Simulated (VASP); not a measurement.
# Te2Mo in VASP: single point with PBEsol

Aim: the single point of Te2Mo with PBEsol.

All numbers are computed with VASP 6.6.1; they aren't measurements. Logs are shortened: lines on timing, memory, paths and dates and some standing lists are left out, and cuts for length are marked.

## 1. The cell of the first run

The cell holds a sheet with vacuum, 3 atoms: a = 3.491 Å, b = 3.491 Å, c = 31.040 Å, α = 90.00°, β = 90.00°, γ = 120.00°.

## 2. Single point, PBEsol

INCAR

```
ALGO     = Normal         # electronic algorithm
DIPOL    = 0.5 0.5 0.284
EDIFF    = 1E-6           # SCF threshold, eV
ENCUT    = 400            # plane-wave cutoff, eV
GGA      = PS             # functional
GGA_COMPAT= False        
IDIPOL   = 3            
ISIF     = 2              # what is computed and relaxed
ISMEAR   = 0              # smearing method
LASPH    = True           # aspherical terms in the spheres
LCHARG   = False          # write CHGCAR
LDIPOL   = True         
LREAL    = False          # projectors in reciprocal space
LWAVE    = False          # write WAVECAR
NBANDS   = 20             # bands
NELM     = 120            # most SCF steps
NELMDL   = -8           
PREC     = Accurate       # precision mode
SIGMA    = 0.03           # smearing width, eV
```

KPOINTS

```
k-points
0
Gamma
  12 12 1
```

POSCAR

```
Te2Mo
1.0
    3.4910015494      0.0000000000      0.0000000000
   -1.7455007747      3.0232960264      0.0000000000
    0.0000000000      0.0000000000     31.0400000020
Te Mo
2 1
Direct
    0.6666666667      0.3333333333      0.2257304240
    0.6666666667      0.3333333333      0.3419242151
    0.3333333333      0.6666666667      0.2838273196
```

Potentials or basis: VASP PAW PBE potentials, release 64 (Te, Mo_sv).

Command:

```console
> cat potpaw_PBE.64/Te/POTCAR potpaw_PBE.64/Mo_sv/POTCAR > POTCAR
> mpirun -np 1 vasp_std > vasp.out
```

OUTCAR:

```text
EDIFF = 1E-6
   ENCUT = 400
   GGA = PS
   ISIF = 2
   ISMEAR = 0
   LASPH = True
   LREAL = False
   NELM = 120
   NELMDL = -8
   PREC = Accurate

 ion  position               nearest neighbor table
   1  0.667  0.333  0.226-   3 2.70   3 2.70   3 2.70   2 3.61
   2  0.667  0.333  0.342-   3 2.70   3 2.70   3 2.70   1 3.61
   3  0.333  0.667  0.284-   2 2.70   2 2.70   2 2.70   1 2.70   1 2.70   1 2.70

  LATTYP: Found a hexagonal cell.
 ALAT       =     3.4910015494
 C/A-ratio  =     8.8914311732

  Lattice vectors:

 A1 = (   3.4910015494,   0.0000000000,   0.0000000000)
 A2 = (  -1.7455007747,   3.0232960264,   0.0000000000)
 A3 = (   0.0000000000,   0.0000000000,  31.0400000020)

Analysis of symmetry for initial positions (statically):
=====================================================================
 Subroutine PRICEL returns:
 Original cell was already a primitive cell.

 Routine SETGRP: Setting up the symmetry group for a
 hexagonal supercell.

 Subroutine GETGRP returns: Found 12 space group operations
 (whereof  6 operations were pure point group operations)
 out of a pool of 24 trial point group operations.

The static configuration has the point symmetry C_3v.
 The point group associated with its full space group is D_3h.

Analysis of symmetry for dynamics (positions and initial velocities):
=====================================================================
 Subroutine PRICEL returns:
 Original cell was already a primitive cell.

 Routine SETGRP: Setting up the symmetry group for a
 hexagonal supercell.

 Subroutine GETGRP returns: Found 12 space group operations
 (whereof  6 operations were pure point group operations)
 out of a pool of 24 trial point group operations.

The dynamic configuration has the point symmetry C_3v.
 The point group associated with its full space group is D_3h.

 Subroutine INISYM returns: Found 12 space group operations
 (whereof  6 operations are pure point group operations),
 and found     1 'primitive' translations

----------------------------------------------------------------------------------------

                                     Primitive cell

  volume of cell :     327.6064

  direct lattice vectors                    reciprocal lattice vectors
     3.491001549  0.000000000  0.000000000     0.286450747  0.165382416  0.000000000
    -1.745500775  3.023296026  0.000000000     0.000000000  0.330764831  0.000000000
     0.000000000  0.000000000 31.040000002     0.000000000  0.000000000  0.032216495

  length of vectors
     3.491001549  3.491001549 31.040000002     0.330764831  0.330764831  0.032216495

  position of ions in fractional coordinates (direct lattice)
     0.666666667  0.333333333  0.225730424
     0.666666667  0.333333333  0.341924215
     0.333333333  0.666666667  0.283827320

  ion indices of the primitive-cell ions
   primitive index   ion index
                 1           1
                 2           2
                 3           3

----------------------------------------------------------------------------------------

 KPOINTS: k-points

Automatic generation of k-mesh.
 Grid dimensions read from file:
 generate k-points for:   12   12    1

 Generating k-lattice:

  Cartesian coordinates                     Fractional coordinates (reciprocal lattice)
     0.023870896  0.013781868  0.000000000     0.083333333  0.000000000  0.000000000
     0.000000000  0.027563736  0.000000000     0.000000000  0.083333333  0.000000000
     0.000000000  0.000000000  0.032216495     0.000000000  0.000000000  1.000000000

  Length of vectors
     0.027563736  0.027563736  0.032216495

  Shift w.r.t. Gamma in fractional coordinates (k-lattice)
     0.000000000  0.000000000  0.000000000

 Subroutine IBZKPT returns following result:
 ===========================================

 Found     19 irreducible k-points:

 Following reciprocal coordinates:
            Coordinates               Weight
  0.000000  0.000000  0.000000      1.000000
  0.083333  0.000000  0.000000      6.000000
  0.166667 -0.000000  0.000000      6.000000
  0.250000 -0.000000  0.000000      6.000000
  0.333333 -0.000000  0.000000      6.000000
  0.416667 -0.000000  0.000000      6.000000
[... 11 lines left out ...]
  0.333333  0.250000  0.000000     12.000000
  0.333333  0.333333  0.000000      2.000000
   k-points           NKPTS =     19   k-points in BZ     NKDIM =     19   number of bands    NBANDS=     20
   number of dos      NEDOS =    301   number of ions     NIONS =      3
   total plane-waves  NPLWV = 120960
   dimension x,y,z NGX =    24 NGY =   24 NGZ =  210
   dimension x,y,z NGXF=    48 NGYF=   48 NGZF=  420
   ions per type =               2   1
   NGX,Y,Z   is equivalent  to a cutoff of  11.43, 11.43, 11.25 a.u.
   NGXF,Y,Z  is equivalent  to a cutoff of  22.86, 22.86, 22.49 a.u.
 SYSTEM =  unknown system
   PREC   = accura    normal or accurate (medium, high low for compatibility)
   ISTART =      0    job   : 0-new  1-cont  2-samecut
   ICHARG =      2    charge: 1-file 2-atom 10-const
   ISPIN  =      1    spin polarized calculation?
   LNONCOLLINEAR =      F non collinear calculations
   LSORBIT =      F    spin-orbit coupling
   LASPH  =      T    aspherical Exc in radial PAW
   ENCUT  =  400.0 eV  29.40 Ry    5.42 a.u.   5.69  5.69 50.62*2*pi/ulx,y,z
   NELM   =    120;   NELMIN=  2; NELMDL= -8     # of ELM steps
   EDIFF  = 0.1E-05   stopping-criterion for ELM
   LREAL  =      F    real-space projection
   EDIFFG = 0.1E-04   stopping-criterion for IOM
   NSW    =      0    number of steps for IOM
   IBRION =     -1    ionic relax: 0-MD 1-quasi-New 2-CG
   NFREE  =      0    steps in history (QN), initial steepest desc. (CG)
   ISIF   =      2    stress and relaxation
   ISYM   =      2    0-nonsym 1-usesym 2-fastsym
   POTIM  = 0.5000    time-step for ionic-motion
   TEBEG  =    0.0;   TEEND  =   0.0 temperature during run
   PSTRESS=    0.0 pullay stress
   NELECT =      26.0000    total number of electrons
   NUPDOWN=      -1.0000    fix difference up-down
   EMIN   =  10.00;   EMAX   =-10.00  energy-range for DOS
   EFERMI =   0.00;   METHOD = LEGACY
   ISMEAR =     0;   SIGMA  =   0.03  broadening in eV -4-tet -1-fermi 0-gaus
   EFERMI_NEDOS =   21; number of points for ismear=-14 and -15
   IALGO  =     38    algorithm
   IMIX   =      4    mixing-type and parameters
     AMIX     =   0.40;   BMIX     =  1.00
     AMIX_MAG =   1.60;   BMIX_MAG =  1.00
  volume/ion in A,a.u.               =     109.20       736.93
  Fermi-wavevector in a.u.,A,eV,Ry     =   0.703529  1.329476  6.734239  0.494953
  Thomas-Fermi vector in A             =   1.788524
   LORBIT       =      0    0 simple, 1 ext, 2 COOP (PROOUT), +10 PAW based schemes
   GGA     = PS    functional components
   LHFCALC =     F    Hartree Fock is set to
   AEXX    =    0.0000 exact exchange contribution
   IVDW    =     0    specifies the selected vdW correction
   LEPSILON=     F    determine dielectric tensor
   LRPA    =     F    only Hartree local field effects (RPA)
 non-spin polarized calculation
 Gauss-broadening in eV      SIGMA  =   0.03
  energy-cutoff  :      400.00
  volume of cell :      327.61
 maximum number of plane-waves:      5988
 NGX is ok and might be reduce to    24

 dipolmoment           0.000000      0.000000     -0.000005 electrons x Angstroem

 number of electron      26.0000005 magnetization

 dipolmoment           0.000000      0.000000      0.000001 electrons x Angstroem

 Free energy of the ion-electron system (eV)
  ---------------------------------------------------
  ext. energy  EPLUGINS =         0.00000000
  ---------------------------------------------------
  free energy    TOTEN  =       -19.61334799 eV

  energy without entropy =      -19.61334799  energy(sigma->0) =      -19.61334799

 E-fermi :  -1.6796     XC(G=0):  -2.7535

 val. band max:       -2.0132472971   @ k =   0.3333   0.3333   0.0000
 cond. band min:      -0.8112309165   @ k =   0.3333   0.3333   0.0000
 fundamental gap:      1.2020163806
 Fermi energy:        -1.6795818207

 k-point     1 :       0.0000    0.0000    0.0000
  band No.  band energies     occupation
      1     -62.5366      2.00000
      2     -36.7552      2.00000
      3     -36.5999      2.00000
      4     -36.5999      2.00000
      5     -14.7961      2.00000
      6     -13.8220      2.00000
[... 12 lines left out ...]
     19       2.5658      0.00000
     20       2.9783      0.00000

 k-point     2 :       0.0833    0.0000    0.0000
  band No.  band energies     occupation
      1     -62.5359      2.00000
      2     -36.7531      2.00000
      3     -36.6096      2.00000
      4     -36.6021      2.00000
      5     -14.6949      2.00000
      6     -13.7517      2.00000
[... 12 lines left out ...]
     19       2.6857      0.00000
     20       3.0967      0.00000

 k-point     3 :       0.1667   -0.0000    0.0000
  band No.  band energies     occupation
      1     -62.5339      2.00000
      2     -36.7471      2.00000
      3     -36.6361      2.00000
      4     -36.6083      2.00000
      5     -14.4004      2.00000
      6     -13.5473      2.00000
[... 12 lines left out ...]
     19       3.0331      0.00000
     20       3.4368      0.00000

 k-point     4 :       0.2500   -0.0000    0.0000
  band No.  band energies     occupation
      1     -62.5311      2.00000
      2     -36.7391      2.00000
      3     -36.6721      2.00000
      4     -36.6167      2.00000
      5     -13.9434      2.00000
      6     -13.2324      2.00000
[... 12 lines left out ...]
     19       3.5783      0.00000
     20       3.9957      0.00000

 k-point     5 :       0.3333   -0.0000    0.0000
  band No.  band energies     occupation
      1     -62.5283      2.00000
      2     -36.7310      2.00000
      3     -36.7076      2.00000
      4     -36.6251      2.00000
      5     -13.3908      2.00000
      6     -12.8592      2.00000
[... 12 lines left out ...]
     19       3.9253      0.00000
     20       4.0894      0.00000

 k-point     6 :       0.4167   -0.0000    0.0000
  band No.  band energies     occupation
      1     -62.5263      2.00000
      2     -36.7336      2.00000
      3     -36.7250      2.00000
      4     -36.6312      2.00000
      5     -12.8825      2.00000
      6     -12.5298      2.00000
[... 12 lines left out ...]
     19       3.9613      0.00000
     20       4.3612      0.00000

 k-point     7 :       0.5000   -0.0000    0.0000
  band No.  band energies     occupation
      1     -62.5255      2.00000
      2     -36.7431      2.00000
      3     -36.7228      2.00000
      4     -36.6333      2.00000
      5     -12.6596      2.00000
      6     -12.3919      2.00000
[... 12 lines left out ...]
     19       3.9540      0.00000
     20       4.6572      0.00000
[... 162 lines left out ...]
 k-point    15 :       0.3333    0.1667    0.0000
  band No.  band energies     occupation
      1     -62.5255      2.00000
      2     -36.7251      2.00000
      3     -36.7229      2.00000
      4     -36.6515      2.00000
      5     -12.7135      2.00000
      6     -12.4061      2.00000
[... 12 lines left out ...]
     19       4.8727      0.00000
     20       4.9235      0.00000

 k-point    16 :       0.4167    0.1667    0.0000
  band No.  band energies     occupation
      1     -62.5249      2.00000
      2     -36.7315      2.00000
      3     -36.7210      2.00000
      4     -36.6554      2.00000
      5     -12.5167      2.00000
      6     -12.2810      2.00000
[... 12 lines left out ...]
     19       4.9277      0.00000
     20       5.0995      0.00000

 k-point    17 :       0.2500    0.2500    0.0000
  band No.  band energies     occupation
      1     -62.5255      2.00000
      2     -36.7229      2.00000
      3     -36.7168      2.00000
      4     -36.6599      2.00000
      5     -12.7308      2.00000
      6     -12.4108      2.00000
[... 12 lines left out ...]
     19       4.4332      0.00000
     20       4.9773      0.00000

 k-point    18 :       0.3333    0.2500    0.0000
  band No.  band energies     occupation
      1     -62.5245      2.00000
      2     -36.7200      2.00000
      3     -36.7187      2.00000
      4     -36.6740      2.00000
      5     -12.4341      2.00000
      6     -12.2144      2.00000
[... 12 lines left out ...]
     19       3.9983      0.00000
     20       5.1497      0.00000

 k-point    19 :       0.3333    0.3333    0.0000
  band No.  band energies     occupation
      1     -62.5242      2.00000
      2     -36.7189      2.00000
      3     -36.7085      2.00000
      4     -36.6900      2.00000
      5     -12.3275      2.00000
      6     -12.1397      2.00000
[... 12 lines left out ...]
     19       3.1575      0.00000
     20       5.3495      0.00000

------------------------ aborting loop because EDIFF is reached ----------------------------------------

 vacuum level on the upper side and lower side of the slab       (xc-potential included)        -0.008        -0.008

  FORCE on cell =-STRESS in cart. coord.  units (eV):
  Direction    XX          YY          ZZ          XY          YZ          ZX
  --------------------------------------------------------------------------------------
  -------------------------------------------------------------------------------------
  Total       -0.0382314     -0.0382314      0.0148393      0.0000000     -0.0000000      0.0000000
  in kB       -0.1869727     -0.1869727      0.0725726      0.0000000     -0.0000000      0.0000000
  external PRESSURE =      -0.1004576 kB  Pullay stress =       0.0000000 kB

 VOLUME and BASIS-vectors are now :
 -----------------------------------------------------------------------------
  energy-cutoff  :      400.00
  volume of cell :      327.61
      direct lattice vectors                 reciprocal lattice vectors
     3.491001549  0.000000000  0.000000000     0.286450747  0.165382416  0.000000000
    -1.745500775  3.023296026  0.000000000     0.000000000  0.330764831  0.000000000
     0.000000000  0.000000000 31.040000002     0.000000000  0.000000000  0.032216495

 POSITION                                       TOTAL-FORCE (eV/Angst)
 -----------------------------------------------------------------------------------
      1.74550      1.00777      7.00667        -0.000000      0.000000     -0.032692
      1.74550      1.00777     10.61333        -0.000000      0.000000      0.032692
     -0.00000      2.01553      8.81000         0.000000     -0.000000     -0.000000
 -----------------------------------------------------------------------------------
    total drift:                                0.000000     -0.000000     -0.000063

  FREE ENERGIE OF THE ION-ELECTRON SYSTEM (eV)
  ---------------------------------------------------
  free  energy   TOTEN  =       -19.6133479914 eV

  energy  without entropy=      -19.6133479914  energy(sigma->0) =      -19.61334799

 vacuum level on the upper side and lower side of the slab         2.919         2.919
```

Wall time 2.6 min (1 thread of Intel Xeon 8481C, shared host); peak memory 0.38 GiB.

What came out:

- Free energy: -19.6133 eV
- Largest force: 0.033 eV/Å
- Band gap on the k mesh: 1.20 eV

Forces in eV/Å, atoms in the order of the input:
```
Te   0.000  0.000 -0.033
Te   0.000  0.000  0.033
Mo   0.000  0.000  0.000
```

Caveat: the PAW data sets were made with another functional, which shifts forces and pressure a little; spin-orbit coupling is left out, which moves the levels of the heavy elements.
